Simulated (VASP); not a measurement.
# Ti2Co (Fd-3m) in VASP: notebook, part 3 of 3

VASP 6.6.1. Earlier steps stand in the parts before.

### 6 Single point, PBEsol, collinear spin, ferromagnetic start

This run uses another cell than the first one, of 12.70 Å³/atom.

INCAR reads:

```
SYSTEM = Ti2Co
PREC = Accurate
ENCUT = 520
EDIFF = 1E-6
ISMEAR = 0
SIGMA = 0.2
LREAL = .FALSE.
LASPH = .TRUE.
NELM = 150
ALGO = Fast
ISIF = 2
LWAVE = .FALSE.
LCHARG = .FALSE.
ISPIN = 2
MAGMOM = 0 0 0 0 0.59 0.59
LORBIT = 11
LMAXMIX = 4
GGA = PS
NBANDS = 46
```

KPOINTS reads:

```
Automatic mesh
0
G
  10 10 10
  0 0 0
```

POSCAR reads:

```
Ti2Co
1.0
    0.0000000000      3.3650000000      3.3650000000
    3.3650000000      0.0000000000      3.3650000000
    3.3650000000      3.3650000000      0.0000000000
Ti Co
4 2
Direct
    0.1250000000      0.1250000000      0.1250000000
    0.6250000000      0.1250000000      0.1250000000
    0.1250000000      0.1250000000      0.6250000000
    0.1250000000      0.6250000000      0.1250000000
    0.5000000000      0.5000000000      0.5000000000
    0.7500000000      0.7500000000      0.7500000000
```

Potentials or basis: VASP PAW PBE potentials, release 64 (Ti_sv, Co).

Started as:

```
cat potpaw_PBE.64/Ti_sv/POTCAR potpaw_PBE.64/Co/POTCAR > POTCAR
mpirun -np 1 vasp_std > vasp.out
```

OUTCAR:

```text
SYSTEM = Ti2Co
   PREC = Accurate
   ENCUT = 520
   EDIFF = 1E-6
   ISMEAR = 0
   LREAL = .FALSE.
   LASPH = .TRUE.
   NELM = 150
   ISIF = 2
   ISPIN = 2
   LORBIT = 11
   GGA = PS

 ion  position               nearest neighbor table
   1  0.125  0.125  0.125-   2 2.38   3 2.38   4 2.38   3 2.38   4 2.38   2 2.38   6 2.79   5 2.79
                             6 2.79   5 2.79   6 2.79   5 2.79
   2  0.625  0.125  0.125-   1 2.38   3 2.38   4 2.38   1 2.38   3 2.38   4 2.38   6 2.79   5 2.79
                             5 2.79   6 2.79   5 2.79   6 2.79
   3  0.125  0.125  0.625-   1 2.38   1 2.38   2 2.38   4 2.38   4 2.38   2 2.38   6 2.79   5 2.79
                             6 2.79   5 2.79   6 2.79   5 2.79
   4  0.125  0.625  0.125-   1 2.38   3 2.38   1 2.38   2 2.38   3 2.38   2 2.38   6 2.79   5 2.79
                             6 2.79   5 2.79   6 2.79   5 2.79
   5  0.500  0.500  0.500-   1 2.79   1 2.79   1 2.79   2 2.79   3 2.79   4 2.79   4 2.79   2 2.79
                             4 2.79   3 2.79   2 2.79   3 2.79   6 2.91   6 2.91   6 2.91   6 2.91
   6  0.750  0.750  0.750-   2 2.79   3 2.79   4 2.79   1 2.79   1 2.79   1 2.79   2 2.79   2 2.79
                             3 2.79   4 2.79   3 2.79   4 2.79   5 2.91   5 2.91   5 2.91   5 2.91

  LATTYP: Found a face centered cubic cell.
 ALAT       =     6.7300000000

  Lattice vectors:

 A1 = (   0.0000000000,   3.3650000000,   3.3650000000)
 A2 = (   3.3650000000,   0.0000000000,   3.3650000000)
 A3 = (   3.3650000000,   3.3650000000,   0.0000000000)

Analysis of symmetry for initial positions (statically):
=====================================================================
 Subroutine PRICEL returns:
 Original cell was already a primitive cell.

 Routine SETGRP: Setting up the symmetry group for a
 face centered cubic supercell.

 Subroutine GETGRP returns: Found 48 space group operations
 (whereof 24 operations were pure point group operations)
 out of a pool of 48 trial point group operations.

The static configuration has the point symmetry T_d .
 The point group associated with its full space group is O_h .

Analysis of symmetry for dynamics (positions and initial velocities):
[... 1342 lines left out ...]
     44      13.5257      0.00000
     45      14.2106      0.00000

 [... further k-points ...]

 spin component 2

 k-point     1 :       0.0000    0.0000    0.0000
  band No.  band energies     occupation
      1     -46.0294      1.00000
      2     -45.3122      1.00000
      3     -45.3122      1.00000
      4     -45.3122      1.00000
      5     -24.1793      1.00000
      6     -22.7490      1.00000
[... 1141 lines left out ...]
     44      13.5928      0.00000
     45      14.2221      0.00000

 [... further k-points ...]

 [bands above 45 left out]

------------------------ aborting loop because EDIFF is reached ----------------------------------------

  FORCE on cell =-STRESS in cart. coord.  units (eV):
  Direction    XX          YY          ZZ          XY          YZ          ZX
  --------------------------------------------------------------------------------------
  -------------------------------------------------------------------------------------
  Total        7.6290442      7.6290442      7.6290442     -0.0000000      0.0000000     -0.0000000
  in kB      160.3967313    160.3967313    160.3967313     -0.0000000      0.0000000     -0.0000000
  external PRESSURE =     160.3967313 kB  Pullay stress =       0.0000000 kB

 VOLUME and BASIS-vectors are now :
 -----------------------------------------------------------------------------
  energy-cutoff  :      520.00
  volume of cell :       76.21
      direct lattice vectors                 reciprocal lattice vectors
     0.000000000  3.365000000  3.365000000    -0.148588410  0.148588410  0.148588410
     3.365000000  0.000000000  3.365000000     0.148588410 -0.148588410  0.148588410
     3.365000000  3.365000000  0.000000000     0.148588410  0.148588410 -0.148588410

 POSITION                                       TOTAL-FORCE (eV/Angst)
 -----------------------------------------------------------------------------------
      0.84125      0.84125      0.84125        -0.000000     -0.000000      0.000000
      0.84125      2.52375      2.52375        -0.000000     -0.000000      0.000000
      2.52375      2.52375      0.84125        -0.000000     -0.000000      0.000000
      2.52375      0.84125      2.52375        -0.000000     -0.000000      0.000000
      3.36500      3.36500      3.36500        -0.000000     -0.000000     -0.000000
      5.04750      5.04750      5.04750         0.000000      0.000000      0.000000
 -----------------------------------------------------------------------------------
    total drift:                                0.000000      0.000000      0.000000

  FREE ENERGIE OF THE ION-ELECTRON SYSTEM (eV)
  ---------------------------------------------------
  free  energy   TOTEN  =       -45.9237998193 eV

  energy  without entropy=      -45.7389637743  energy(sigma->0) =      -45.83138180

 total charge

# of ion       s       p       d       tot
------------------------------------------
    1        2.306   6.154   2.331  10.791
    2        2.306   6.154   2.331  10.791
    3        2.306   6.154   2.331  10.791
    4        2.306   6.154   2.331  10.791
    5        0.455   0.458   7.210   8.123
    6        0.455   0.458   7.210   8.123
--------------------------------------------------
tot         10.133  25.532  23.744  59.409

 magnetization (x)

# of ion       s       p       d       tot
------------------------------------------
    1       -0.000  -0.004   0.025   0.020
    2       -0.000  -0.004   0.025   0.020
    3       -0.000  -0.004   0.025   0.020
    4       -0.000  -0.004   0.025   0.020
    5        0.003  -0.003   0.436   0.436
    6        0.003  -0.003   0.436   0.436
--------------------------------------------------
tot          0.004  -0.023   0.972   0.953
```

stdout:

```text
POSCAR found type information on POSCAR TiCo
 POSCAR found :  2 types and       6 ions
 scaLAPACK will be used
 -----------------------------------------------------------------------------
|                                                                             |
|                                                                             |
[... 44 lines left out ...]
WARNING in EDDRMM: call to ZHEGV failed, returncode =   8  4      5
WARNING in EDDRMM: call to ZHEGV failed, returncode =   8  4     19
WARNING in EDDRMM: call to ZHEGV failed, returncode =   6  3     29
WARNING in EDDRMM: call to ZHEGV failed, returncode =   6  3     22
WARNING in EDDRMM: call to ZHEGV failed, returncode =   8  4     17
WARNING in EDDRMM: call to ZHEGV failed, returncode =   6  3     29
WARNING in EDDRMM: call to ZHEGV failed, returncode =   8  4     19
WARNING in EDDRMM: call to ZHEGV failed, returncode =   8  4     43
```

It took 13 min on 1 thread of Intel Xeon 6975P-C (Granite Rapids), shared host; peak memory 0.4 GiB.

Results:

| Quantity | Value |
| --- | --- |
| Free energy | -45.9238 eV |
| Pressure | 16.0 GPa |
| Net moment | 0.90 μB per cell |
| Site moments | Ti +0.02; Co +0.44 μB |
| Valence electrons inside the program's atomic spheres | Ti 10.79; Co 8.12 |

Levels at points of the mesh, in eV from the Fermi level:
Spin up:
```
           k point  band 31  band 32  band 33  band 34  band 35  band 36  band 37  band 38
(0.00, 0.00, 0.00)    -1.17    -0.08    -0.08    -0.08    -0.06    -0.06     4.00     4.00
(0.50, 0.00, 0.00)    -0.56    -0.56    -0.14    -0.14     0.98     0.98     1.14     1.64
(0.50, 0.50, 0.00)    -0.55    -0.55     0.33     0.33     0.58     0.58     1.57     1.57
```
Spin down:
| k point | band 31 | band 32 | band 33 | band 34 | band 35 | band 36 |
| --- | --- | --- | --- | --- | --- | --- |
| (0.00, 0.00, 0.00) | -0.86 | 0.16 | 0.16 | 0.19 | 0.19 | 0.19 |
| (0.50, 0.00, 0.00) | -0.44 | -0.19 | -0.12 | -0.12 | 1.17 | 1.21 |
| (0.50, 0.50, 0.00) | -0.18 | -0.18 | 0.43 | 0.43 | 0.85 | 0.85 |

Caveat: the cell stands under pressure; the PAW data sets were made with another functional, which shifts forces and pressure a little.

### 7 Overview

| spin | cell | cutoff (eV) | smearing | second try | gap on the mesh (eV) | pressure (GPa) | moment (μB) |
| --- | --- | --- | --- | --- | --- | --- | --- |
| collinear, ferromagnetic start | a = 4.821 Å, angles 60.0°, 6 atoms | 520 | gaussian 0.1 eV | - | none | 9.3 | 1.39 |
| collinear, ferromagnetic start | a = 4.912 Å, angles 60.0°, 6 atoms | 520 | gaussian 0.1 eV | - | none | 1.5 | 1.75 |
| collinear, ferromagnetic start | a = 5.029 Å, angles 60.0°, 6 atoms | 520 | gaussian 0.1 eV | - | none | -5.8 | 2.11 |
| off | a = 4.628 Å, angles 60.0°, 6 atoms | 550 | gaussian 0.1 eV | not_converged | none | 34.1 | - |
| collinear, ferromagnetic start | a = 4.759 Å, angles 60.0°, 6 atoms | 520 | gaussian 0.2 eV | - | none | 16.0 | 0.90 |

Alike in all rows: task single point; level PBEsol; potentials or basis VASP PAW PBE potentials, release 64 (Ti_sv, Co); k mesh 10 × 10 × 10.

Caveats: the PAW data sets were made with another functional, which shifts forces and pressure a little; the cell stands under pressure (at least some runs); the cell stands under tension (at least some runs).

Total energies depend on the potentials used, so only differences within one code and one set of settings carry meaning.
